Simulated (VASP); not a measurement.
Set up this calculation in VASP 6.6.1, as the native input.

- Task: relaxation of the atoms
- Functional: PBE
- Potentials or basis: VASP PAW PBE potentials, release 64 (Al, O)
- Cutoff: 520 eV
- k mesh: 9 × 3 × 1
- Occupations: gaussian, width 0.1 eV
- Spin: no spin polarisation
- Dipole correction: yes
- Atoms held fixed (from 0): [0, 1, 2, 3, 4, 5, 6, 7, 8]
- Further INCAR settings: ALGO = Normal; EDIFF = 1e-07; NELMDL = -8; IBRION = 2; EDIFFG = -0.025; NSW = 36
- Atoms held along some axes (from 0): atom 9 along a and b

The structure of Al9O lies in POSCAR:

```
Al9O
1.0
    2.8535431553      0.0000000000      0.0000000000
   -1.4267715776      9.7014842380      0.0000000000
    0.0000000000      0.0000000000     20.2903703519
Al O
9 1
Selective dynamics
Direct
    0.5324432082      0.0648864163      0.1971378506  F F F
    0.6709612116      0.3419224231      0.2462112388  F F F
    0.2986648122      0.5973296244      0.2560259164  F F F
    0.9263684129      0.8527368258      0.2658405940  F F F
    0.0639544186      0.1277109169      0.3154271774  F F F
    0.1995835202      0.4042231294      0.3707799915  F F F
    0.8288001075      0.6596656514      0.3785021758  F F F
    0.4526153831      0.9110819252      0.3874246337  F F F
    0.5924854486      0.1814072004      0.4332286794  F F F
    0.5924854486      0.1814072004      0.5258834692  F F T
```

The input as run:

INCAR

```
  ALGO = Normal
  DIPOL = 0.5 0.5 0.338
  EDIFF = 1E-7
  EDIFFG = -0.025
  ENCUT = 520
  GGA = PE
  GGA_COMPAT = F
  IBRION = 2
  IDIPOL = 3
  ISIF = 2
  ISMEAR = 0
  LASPH = T
  LCHARG = F
  LDIPOL = T
  LREAL = F
  LWAVE = F
  NELM = 120
  NELMDL = -8
  NELMIN = 4
  NSW = 36
  PREC = Accurate
  SIGMA = 0.1
```

KPOINTS

```
k-points
0
Gamma
  9 3 1
```

Potentials or basis: VASP PAW PBE potentials, release 64 (Al, O).

The run is started by

```console
$ cat potpaw_PBE.64/Al/POTCAR potpaw_PBE.64/O/POTCAR > POTCAR
$ mpirun -np 1 vasp_std > vasp.out
```

Results of the run:

| Quantity | Value |
| --- | --- |
| Energy gained by relaxing | 45.5 meV/atom |
| Ionic steps | 4 |
| Band gap on the k mesh | zero (an odd number of electrons rules out a gap without spin polarisation) |

Wall time 32 min on 1 thread of Intel(R) Xeon(R) 6975P-C (Granite Rapids), with other jobs on the host, peak memory 0.77 GiB.
